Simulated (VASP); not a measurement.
# MgSe (F-43m) in VASP: further runs, part 2 of 2

VASP 6.6.1.

**3. Single point, PBE**

This run uses another cell than the first one, of 25.12 Å³/atom, 1.021 times its volume.

Contents of INCAR:

```
SYSTEM = MgSe
PREC = Accurate
ENCUT = 600
EDIFF = 1E-6
ISMEAR = 0
SIGMA = 0.01
LREAL = .FALSE.
LASPH = .TRUE.
NELM = 120
ALGO = Normal
ISIF = 2
LWAVE = .FALSE.
LCHARG = .FALSE.
GGA = PE
NBANDS = 11
GGA_COMPAT = .FALSE.
```

Contents of KPOINTS:

```
regular mesh
0
G
  5 5 5
  0 0 0
```

Contents of POSCAR:

```
MgSe
1.0
    0.0000000000      2.9288024326      2.9288024326
    2.9288024326      0.0000000000      2.9288024326
    2.9288024326      2.9288024326      0.0000000000
Mg Se
1 1
Direct
    0.0000000000      0.0000000000      0.0000000000
    0.2500000000      0.2500000000      0.2500000000
```

Potentials or basis: VASP PAW PBE potentials, release 64 (Mg, Se).

Started as:

```bash
$ cat potpaw_PBE.64/Mg/POTCAR potpaw_PBE.64/Se/POTCAR > POTCAR
$ mpirun -np 1 vasp_std > vasp.out
```

Wall time 8.4 s (1 thread of Intel Xeon Platinum 8488C (Sapphire Rapids), shared host); peak memory 0.2 GiB.

Results (log left out):

* Free energy: -7.4777 eV
* Pressure: 3.6 GPa
* Band gap on the k mesh: 2.84 eV, direct

Levels at points of the mesh, in eV from the valence-band top:
```csv
k point,band 2,band 3,band 4,band 5,band 6,band 7
"(0.00, 0.00, 0.00)",0.00,0.00,0.00,2.84,7.23,7.23
```

Expect the measured gap to be larger: semilocal functionals such as PBE lack the derivative discontinuity.

**4. Single point, PBE**

This run uses another cell than the first one, of 25.65 Å³/atom, 1.043 times its volume.

Contents of INCAR:

```
SYSTEM = MgSe
PREC     = Accurate       ! precision mode
ENCUT    = 600            ! plane-wave cutoff, eV
EDIFF    = 1E-6           ! SCF threshold, eV
ISMEAR   = 0              ! smearing method
SIGMA    = 0.01           ! smearing width, eV
LREAL    = .False.        ! projectors in reciprocal space
LASPH    = .True.         ! aspherical terms in the spheres
NELM     = 120            ! most SCF steps
ALGO     = Normal         ! electronic algorithm
ISIF     = 2              ! what is computed and relaxed
LWAVE    = .False.        ! write WAVECAR
LCHARG   = .False.        ! write CHGCAR
GGA      = PE             ! functional
NBANDS   = 11             ! bands
GGA_COMPAT= .False.
```

Contents of KPOINTS:

```
regular mesh
0
Gamma
  5 5 5
  0 0 0
```

Contents of POSCAR:

```
MgSe
1.0
    0.0000000000      2.9490017083      2.9490017083
    2.9490017083      0.0000000000      2.9490017083
    2.9490017083      2.9490017083      0.0000000000
Mg Se
1 1
Direct
    0.0000000000      0.0000000000      0.0000000000
    0.2500000000      0.2500000000      0.2500000000
```

Potentials or basis: VASP PAW PBE potentials, release 64 (Mg, Se).

Started as:

```bash
$ cat potpaw_PBE.64/Mg/POTCAR potpaw_PBE.64/Se/POTCAR > POTCAR
$ mpirun -np 1 vasp_std > vasp.out
```

OUTCAR:

```text
SYSTEM = MgSe
   PREC = Accurate
   ENCUT = 600
   EDIFF = 1E-6
   ISMEAR = 0
   LREAL = .False.
   LASPH = .True.
   NELM = 120
   ISIF = 2
   GGA = PE

 ion  position               nearest neighbor table
   1  0.000  0.000  0.000-   2 2.55   2 2.55   2 2.55   2 2.55
   2  0.250  0.250  0.250-   1 2.55   1 2.55   1 2.55   1 2.55

  LATTYP: Found a face centered cubic cell.
 ALAT       =     5.8980034166

  Lattice vectors:

 A1 = (   0.0000000000,   2.9490017083,   2.9490017083)
[... 309 lines left out ...]

------------------------ aborting loop because EDIFF is reached ----------------------------------------

  FORCE on cell =-STRESS in cart. coord.  units (eV):
  Direction    XX          YY          ZZ          XY          YZ          ZX
  --------------------------------------------------------------------------------------
  -------------------------------------------------------------------------------------
  Total        0.7756589      0.7756589      0.7756589      0.0000000      0.0000000      0.0000000
  in kB       24.2284875     24.2284875     24.2284875      0.0000000      0.0000000      0.0000000
  external PRESSURE =      24.2284875 kB  Pullay stress =       0.0000000 kB

 VOLUME and BASIS-vectors are now :
 -----------------------------------------------------------------------------
  energy-cutoff  :      600.00
  volume of cell :       51.29
      direct lattice vectors                 reciprocal lattice vectors
     0.000000000  2.949001708  2.949001708    -0.169548901  0.169548901  0.169548901
     2.949001708  0.000000000  2.949001708     0.169548901 -0.169548901  0.169548901
     2.949001708  2.949001708  0.000000000     0.169548901  0.169548901 -0.169548901

 POSITION                                       TOTAL-FORCE (eV/Angst)
 -----------------------------------------------------------------------------------
      0.00000      0.00000      0.00000        -0.000000     -0.000000     -0.000000
      1.47450      1.47450      1.47450         0.000000      0.000000      0.000000
 -----------------------------------------------------------------------------------
    total drift:                                0.000000      0.000000      0.000000

  FREE ENERGIE OF THE ION-ELECTRON SYSTEM (eV)
  ---------------------------------------------------
  free  energy   TOTEN  =        -7.4973427374 eV

  energy  without entropy=       -7.4973427374  energy(sigma->0) =       -7.49734274
```

OSZICAR:

```text
N       E                     dE             d eps       ncg     rms          rms(c)
DAV:   1     0.251672184716E+02    0.25167E+02   -0.35938E+03   220   0.633E+02
DAV:   2    -0.582820778076E+01   -0.30995E+02   -0.29082E+02   263   0.950E+01
DAV:   3    -0.783232543868E+01   -0.20041E+01   -0.20000E+01   271   0.262E+01
DAV:   4    -0.784670325625E+01   -0.14378E-01   -0.14377E-01   238   0.272E+00
DAV:   5    -0.784682608518E+01   -0.12283E-03   -0.12283E-03   273   0.249E-01    0.302E+00
DAV:   6    -0.752756966050E+01    0.31926E+00   -0.65945E-01   235   0.290E+00    0.185E+00
DAV:   7    -0.749203211770E+01    0.35538E-01   -0.25542E-01   247   0.194E+00    0.103E+00
DAV:   8    -0.749741250190E+01   -0.53804E-02   -0.13378E-02   235   0.615E-01    0.354E-01
DAV:   9    -0.749721584572E+01    0.19666E-03   -0.42189E-04   253   0.101E-01    0.188E-01
DAV:  10    -0.749733317671E+01   -0.11733E-03   -0.46873E-04   229   0.928E-02    0.285E-02
DAV:  11    -0.749734103283E+01   -0.78561E-05   -0.57632E-05   253   0.299E-02    0.266E-02
DAV:  12    -0.749734271163E+01   -0.16788E-05   -0.73415E-06   253   0.117E-02    0.284E-03
DAV:  13    -0.749734273740E+01   -0.25775E-07   -0.10929E-07   143   0.187E-03
   1 F= -.74973427E+01 E0= -.74973427E+01  d E =-.941217E-12
```

stdout:

```text
POSCAR found type information on POSCAR MgSe
 POSCAR found :  2 types and       2 ions
 scaLAPACK will be used
 LDA part: xc-table for (Slater+PW92), standard interpolation
 POSCAR, INCAR and KPOINTS ok, starting setup
 FFT: planning ... GRIDC
 FFT: planning ... GRID_SOFT
 FFT: planning ... GRID
 WAVECAR not read
 entering main loop
```

Wall time 10 s (1 thread of Intel Xeon Platinum 8488C (Sapphire Rapids), shared host); peak memory 0.2 GiB.

Results:

```yaml
Free_energy: -7.4973 eV
Pressure: 2.4 GPa
Band_gap_on_the_k_mesh: 2.75 eV, direct
```

A hybrid or GW would open this gap; PBE tends to underestimate it.

**5. Single point, PBE**

This run uses another cell than the first one, of 26.17 Å³/atom, 1.064 times its volume.

Contents of INCAR:

```
SYSTEM = MgSe
  PREC = Accurate
  ENCUT = 600
  EDIFF = 1E-6
  ISMEAR = 0
  SIGMA = 0.01
  LREAL = .FALSE.
  LASPH = .TRUE.
  NELM = 120
  ALGO = Normal
  ISIF = 2
  LWAVE = .FALSE.
  LCHARG = .TRUE.
  GGA = PE
  LELF = .TRUE.
  LVHAR = .TRUE.
  NBANDS = 11
  GGA_COMPAT = .FALSE.
```

Contents of KPOINTS:

```
regular mesh
0
G
  5 5 5
  0 0 0
```

Contents of POSCAR:

```
MgSe
1.0
    0.0000000000      2.9689280000      2.9689280000
    2.9689280000      0.0000000000      2.9689280000
    2.9689280000      2.9689280000      0.0000000000
Mg Se
1 1
Direct
    0.0000000000      0.0000000000      0.0000000000
    0.2500000000      0.2500000000      0.2500000000
```

Started as:

```bash
$ cat potpaw_PBE.64/Mg/POTCAR potpaw_PBE.64/Se/POTCAR > POTCAR
$ mpirun -np 1 vasp_std > vasp.out
```

Wall time 12 s (1 thread of Intel Xeon Platinum 8488C (Sapphire Rapids), shared host); peak memory 0.2 GiB.

It converged, with:

* Free energy: -7.5096 eV
* Pressure: 1.4 GPa
* Band gap on the k mesh: 2.66 eV, direct

Levels at points of the mesh, in eV from the valence-band top:
```csv
k point,band 2,band 3,band 4,band 5,band 6,band 7
"(0.00, 0.00, 0.00)",0.00,0.00,0.00,2.66,7.12,7.12
```

**6. Summary**

```tsv
cell	gap on the mesh (eV)	pressure (GPa)
a = 4.113 Å, angles 60.0°, 2 atoms	2.94	4.9
a = 4.142 Å, angles 60.0°, 2 atoms	2.84	3.6
a = 4.171 Å, angles 60.0°, 2 atoms	2.75	2.4
a = 4.199 Å, angles 60.0°, 2 atoms	2.66	1.4
```

Alike in all rows: task single point; level PBE; potentials or basis VASP PAW PBE potentials, release 64 (Mg, Se); no spin polarisation; k mesh 5 × 5 × 5; cutoff (eV) 600; smearing gaussian 0.01 eV.

Absolute energies hang on the potentials; compare differences alone.
